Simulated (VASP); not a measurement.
# Rb2PdPb6 (Fm-3m) in VASP: single point with r2SCAN

Aim: the single point of Rb2PdPb6 with r2SCAN.

Program: VASP 6.6.1. These are calculated values, not measurements. Logs are shortened: lines on timing, memory, paths and dates and some standing lists are left out, and cuts for length are marked.

## 1. The cell of the first run

Symmetry: Fm-3m, No. 225, cubic system. The conventional cell has a = 10.109 Å, b = 10.109 Å, c = 10.109 Å, α = 90.00°, β = 90.00°, γ = 90.00°. Pd (site symmetry m-3m) has 6 Pb at 2.53 Å within 3.3 Å. Rb (site symmetry -43m) has 12 Pb at 3.57 Å and 4 Pd at 4.38 Å within 4.7 Å. Pb (site symmetry 4mm) has 1 Pd at 2.53 Å within 3.3 Å.

## 2. Single point, r2SCAN

Contents of POSCAR:

```
Rb2PdPb6
1.0
    0.0000000000      5.0545700000      5.0545700000
    5.0545700000      0.0000000000      5.0545700000
    5.0545700000      5.0545700000      0.0000000000
Pd Rb Pb
1 2 6
Direct
    0.0000000000      0.0000000000      0.0000000000
    0.2500000000      0.2500000000      0.2500000000
    0.7500000000      0.7500000000      0.7500000000
    0.7500000000      0.2500000000      0.2500000000
    0.2500000000      0.7500000000      0.2500000000
    0.2500000000      0.7500000000      0.7500000000
    0.7500000000      0.2500000000      0.7500000000
    0.2500000000      0.2500000000      0.7500000000
    0.7500000000      0.7500000000      0.2500000000
```

Contents of INCAR.step1:

```
PREC     = Accurate       # precision mode
ENCUT    = 520            # plane-wave cutoff, eV
ISMEAR   = -1             # smearing method
SIGMA    = 0.1            # smearing width, eV
LREAL    = False          # projectors in reciprocal space
LASPH    = True           # aspherical terms in the spheres
NELM     = 80             # most SCF steps
NBANDS   = 66             # bands
GGA      = PE             # functional
ALGO     = Normal         # electronic algorithm
EDIFF    = 1E-4           # SCF threshold, eV
LWAVE    = True           # write WAVECAR
LCHARG   = False          # write CHGCAR
```

Contents of INCAR.step2:

```
PREC     = Accurate       # precision mode
ENCUT    = 520            # plane-wave cutoff, eV
EDIFF    = 1E-7           # SCF threshold, eV
ISMEAR   = -1             # smearing method
SIGMA    = 0.1            # smearing width, eV
LREAL    = False          # projectors in reciprocal space
LASPH    = True           # aspherical terms in the spheres
NELM     = 80             # most SCF steps
ALGO     = Normal         # electronic algorithm
ISIF     = 2              # what is computed and relaxed
LWAVE    = False          # write WAVECAR
LCHARG   = False          # write CHGCAR
METAGGA  = R2SCAN         # meta-GGA
LMIXTAU  = True         
NBANDS   = 66             # bands
ISTART   = 1
```

Contents of KPOINTS:

```
Automatic mesh
0
Gamma
  6 6 6
```

Potentials or basis: VASP PAW PBE potentials, release 64 (Pd, Rb_sv, Pb_d).

Launch:

```console
$ cat potpaw_PBE.64/Pd/POTCAR potpaw_PBE.64/Rb_sv/POTCAR potpaw_PBE.64/Pb_d/POTCAR > POTCAR
$ cp INCAR.step1 INCAR
$ mpirun -np 1 vasp_std > vasp.out
$ cp INCAR.step2 INCAR
$ mpirun -np 1 vasp_std > vasp.out
```

OUTCAR:

```text
PREC = Accurate
   ENCUT = 520
   EDIFF = 1E-7
   ISMEAR = -1
   LREAL = False
   LASPH = True
   NELM = 80
   ISIF = 2
   METAGGA = R2SCAN
   ISTART = 1

 ion  position               nearest neighbor table
   1  0.000  0.000  0.000-   4 2.53   5 2.53   6 2.53   7 2.53   8 2.53   9 2.53   3 4.38   3 4.38
                             2 4.38   3 4.38   3 4.38   2 4.38   2 4.38   2 4.38
   2  0.250  0.250  0.250-   4 3.57   5 3.57   8 3.57   6 3.57   7 3.57   8 3.57   5 3.57   6 3.57
                             9 3.57   4 3.57   7 3.57   9 3.57   1 4.38   1 4.38   1 4.38   1 4.38
   3  0.750  0.750  0.750-   6 3.57   7 3.57   9 3.57   4 3.57   5 3.57   9 3.57   4 3.57   7 3.57
                             8 3.57   5 3.57   6 3.57   8 3.57   1 4.38   1 4.38   1 4.38   1 4.38
   4  0.750  0.250  0.250-   1 2.53   2 3.57   7 3.57   9 3.57   3 3.57   7 3.57   8 3.57   3 3.57
                             5 3.57   9 3.57   2 3.57   5 3.57   8 3.57
   5  0.250  0.750  0.250-   1 2.53   2 3.57   6 3.57   9 3.57   3 3.57   6 3.57   8 3.57   2 3.57
                             4 3.57   8 3.57   3 3.57   4 3.57   9 3.57
   6  0.250  0.750  0.750-   1 2.53   3 3.57   5 3.57   8 3.57   2 3.57   5 3.57   9 3.57   2 3.57
                             7 3.57   8 3.57   3 3.57   7 3.57   9 3.57
   7  0.750  0.250  0.750-   1 2.53   3 3.57   4 3.57   8 3.57   2 3.57   4 3.57   9 3.57   3 3.57
                             6 3.57   9 3.57   2 3.57   6 3.57   8 3.57
   8  0.250  0.250  0.750-   1 2.53   2 3.57   6 3.57   7 3.57   2 3.57   4 3.57   5 3.57   3 3.57
                             5 3.57   6 3.57   3 3.57   4 3.57   7 3.57
   9  0.750  0.750  0.250-   1 2.53   3 3.57   4 3.57   5 3.57   3 3.57   6 3.57   7 3.57   2 3.57
                             4 3.57   7 3.57   2 3.57   5 3.57   6 3.57

  LATTYP: Found a face centered cubic cell.
 ALAT       =    10.1091400000

  Lattice vectors:

 A1 = (   0.0000000000,   5.0545700000,   5.0545700000)
 A2 = (   5.0545700000,   0.0000000000,   5.0545700000)
 A3 = (   5.0545700000,   5.0545700000,   0.0000000000)

Analysis of symmetry for initial positions (statically):
=====================================================================
 Subroutine PRICEL returns:
 Original cell was already a primitive cell.

 Routine SETGRP: Setting up the symmetry group for a
 face centered cubic supercell.

 Subroutine GETGRP returns: Found 48 space group operations
 (whereof 48 operations were pure point group operations)
 out of a pool of 48 trial point group operations.

The static configuration has the point symmetry O_h .

Analysis of symmetry for dynamics (positions and initial velocities):
=====================================================================
 Subroutine PRICEL returns:
 Original cell was already a primitive cell.

[... 124 lines left out ...]
   NUPDOWN=      -1.0000    fix difference up-down
   EMIN   =  10.00;   EMAX   =-10.00  energy-range for DOS
   EFERMI =   0.00;   METHOD = LEGACY
   ISMEAR =    -1;   SIGMA  =   0.10  broadening in eV -4-tet -1-fermi 0-gaus
   EFERMI_NEDOS =   21; number of points for ismear=-14 and -15
   IALGO  =     38    algorithm
   IMIX   =      4    mixing-type and parameters
     AMIX     =   0.40;   BMIX     =  1.00
     AMIX_MAG =   1.60;   BMIX_MAG =  1.00
  volume/ion in A,a.u.               =      28.70       193.66
  Fermi-wavevector in a.u.,A,eV,Ry     =   1.239139  2.341633 20.891269  1.535465
  Thomas-Fermi vector in A             =   2.373635
   LORBIT       =      0    0 simple, 1 ext, 2 COOP (PROOUT), +10 PAW based schemes
   METAGGA = R2SCAN    functional components
   LHFCALC =     F    Hartree Fock is set to
   AEXX    =    0.0000 exact exchange contribution
   IVDW    =     0    specifies the selected vdW correction
   LEPSILON=     F    determine dielectric tensor
   LRPA    =     F    only Hartree local field effects (RPA)
 non-spin polarized calculation
  energy-cutoff  :      520.00
  volume of cell :      258.28
 maximum number of plane-waves:      6982
 NGX is ok and might be reduce to    54

 number of electron     112.0000004 magnetization

 Free energy of the ion-electron system (eV)
  ---------------------------------------------------
  ext. energy  EPLUGINS =         0.00000000
  ---------------------------------------------------
  free energy    TOTEN  =      -387.37208715 eV

  energy without entropy =     -387.19899934  energy(sigma->0) =     -387.28554324

 E-fermi :   6.1773     XC(G=0): -10.6519

 val. band max:        6.1278195994   @ k =   0.5000   0.5000   0.0000
 cond. band min:       6.2048769797   @ k =   0.5000   0.1667   0.0000
 fundamental gap:      0.0770573803
 Fermi energy:         6.1772653577

 k-point     1 :       0.0000    0.0000    0.0000
  band No.  band energies     occupation
      1     -22.1664      2.00000
      2     -22.1598      2.00000
      3     -11.5693      2.00000
      4     -11.5314      2.00000
      5     -11.5314      2.00000
      6     -11.5314      2.00000
[... 1093 lines left out ...]
     65       9.7326      0.00000
     66       9.9814      0.00000

------------------------ aborting loop because EDIFF is reached ----------------------------------------

  FORCE on cell =-STRESS in cart. coord.  units (eV):
  Direction    XX          YY          ZZ          XY          YZ          ZX
  --------------------------------------------------------------------------------------
  -------------------------------------------------------------------------------------
  Total       16.6010064     16.6010064     16.6010064      0.0000000      0.0000000     -0.0000000
  in kB      102.9822456    102.9822456    102.9822456      0.0000000      0.0000000     -0.0000000
  external PRESSURE =     102.9822456 kB  Pullay stress =       0.0000000 kB

 VOLUME and BASIS-vectors are now :
 -----------------------------------------------------------------------------
  energy-cutoff  :      520.00
  volume of cell :      258.28
      direct lattice vectors                 reciprocal lattice vectors
     0.000000000  5.054570000  5.054570000    -0.098920383  0.098920383  0.098920383
     5.054570000  0.000000000  5.054570000     0.098920383 -0.098920383  0.098920383
     5.054570000  5.054570000  0.000000000     0.098920383  0.098920383 -0.098920383

 POSITION                                       TOTAL-FORCE (eV/Angst)
 -----------------------------------------------------------------------------------
      0.00000      0.00000      0.00000        -0.000000      0.000000      0.000000
      2.52729      2.52729      2.52729        -0.000000      0.000000     -0.000000
      7.58186      7.58186      7.58186         0.000000      0.000000      0.000000
      2.52729      5.05457      5.05457         2.809595      0.000000      0.000000
      5.05457      2.52729      5.05457        -0.000000      2.809595      0.000000
      7.58186      5.05457      5.05457        -2.809595      0.000000      0.000000
      5.05457      7.58186      5.05457        -0.000000     -2.809595      0.000000
      5.05457      5.05457      2.52729        -0.000000      0.000000      2.809595
      5.05457      5.05457      7.58186        -0.000000      0.000000     -2.809595
 -----------------------------------------------------------------------------------
    total drift:                               -0.000000     -0.000000      0.000000

  FREE ENERGIE OF THE ION-ELECTRON SYSTEM (eV)
  ---------------------------------------------------
  free  energy   TOTEN  =      -387.3720871487 eV

  energy  without entropy=     -387.1989993380  energy(sigma->0) =     -387.28554324
```

Run time: 26 min. Hardware: 1 thread of Intel Xeon (Emerald Rapids), shared host; peak memory 0.58 GiB.

Results:

```yaml
Free_energy: -387.3721 eV
Pressure: 10.3 GPa
Band_gap_on_the_k_mesh: zero (bands 56 and 57 overlap by 0.10 eV)
```

Caveat: the cell stands under pressure; the PAW data sets were made with another functional, which shifts forces and pressure a little; spin-orbit coupling is left out, which moves the levels of the heavy elements.

The gap in the log of VASP goes by the Fermi energy; the results here count the filled bands.